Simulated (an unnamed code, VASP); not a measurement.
# Sb: VASP beside the unnamed code

INCAR

```
SYSTEM = Sb
PREC = Accurate
ENCUT = 520
EDIFF = 1E-6
ISMEAR = 0
SIGMA = 0.1
LREAL = .FALSE.
LASPH = .TRUE.
NELM = 60
ALGO = Normal
ISIF = 2
LWAVE = .FALSE.
LCHARG = .FALSE.
NBANDS = 12
```

Contents of KPOINTS:

```
regular mesh
0
G
  6 6 6
  0 0 0
```

File POSCAR:

```
Sb
1.0
    2.1506000000      1.2416494900      3.7440000000
   -2.1506000000      1.2416494900      3.7440000000
    0.0000000000     -2.4832989800      3.7440000000
Sb
2
Direct
    0.2336400000      0.2336400000      0.2336400000
    0.7663600000      0.7663600000      0.7663600000
```

Input for the unnamed code:

```yaml
crystal:
  lattice:
    - [2.1506, 1.24164949, 3.744]
    - [-2.1506, 1.24164949, 3.744]
    - [0.0, -2.48329898, 3.744]
  atoms:
    - { symbol: Sb, position: [0.23364, 0.23364, 0.23364] }
    - { symbol: Sb, position: [0.76636, 0.76636, 0.76636] }
basis:
  ecutwfc: 420
kpoints:
  mp_grid: { grid: [6, 6, 6] }
hamiltonian:
  xc: lda
  pseudopotentials: { kind: paw, paw: { folder: soft_1 } }
scf:
  occupations: { method: gaussian, width: 0.1 }
output:
  forces: true
  stress: true
  eigenvalues: true
```

Alike in both runs: task single point; functional LDA; k mesh 6 × 6 × 6; occupations gaussian, width 0.1 eV; no spin polarisation.

|  | VASP | unnamed code |
| --- | --- | --- |
| version | VASP 6.6.1 | unnamed code |
| potentials or method | VASP PAW LDA potentials, release 64 (Sb) | scalar-relativistic, plane waves, PAW |
| plane-wave cutoff (eV) | 520 | 420 |
| valence electrons in the cell | 10 | 30 |

```csv
,VASP,unnamed code,unnamed code less VASP
gap on the k mesh at the Fermi level (eV),none,none,-
pressure (GPa),-0.5,-0.8,-0.26
"traceless stress, the component that is largest in VASP (GPa)",-0.20,-0.13,+0.062
rms of the force components (eV/Å),0.005,0.034,+0.0297
```

The unnamed code warns that its potentials were made for another functional, while VASP's fit it. LDA's correlation is that of Perdew and Zunger in VASP and of Perdew and Wang (1992) in the unnamed code. Atom by atom the forces differ by 0.039 eV/Å (rms over components). A gap of «none» marks a metal or a gap that the smearing closes. VASP's potentials hold 10 valence electrons a cell and the unnamed code's 30, so a difference there can come from the potentials and not from the codes.

Neither program's run includes spin-orbit coupling.

Cost of the runs:

- unnamed code: 0.89 s of wall time on 2 threads of an Intel Xeon at 2.3 GHz, started by `dft run input.yaml --threads 2 --pin off --max-ram 6144MiB --backend cpu --events-out ev --progress --plain --runs-dir out`.

Each time is that of a single run on a host shared with other jobs, which can slow it. A run may also have computed things that aren't shown. The unnamed code was a development build.
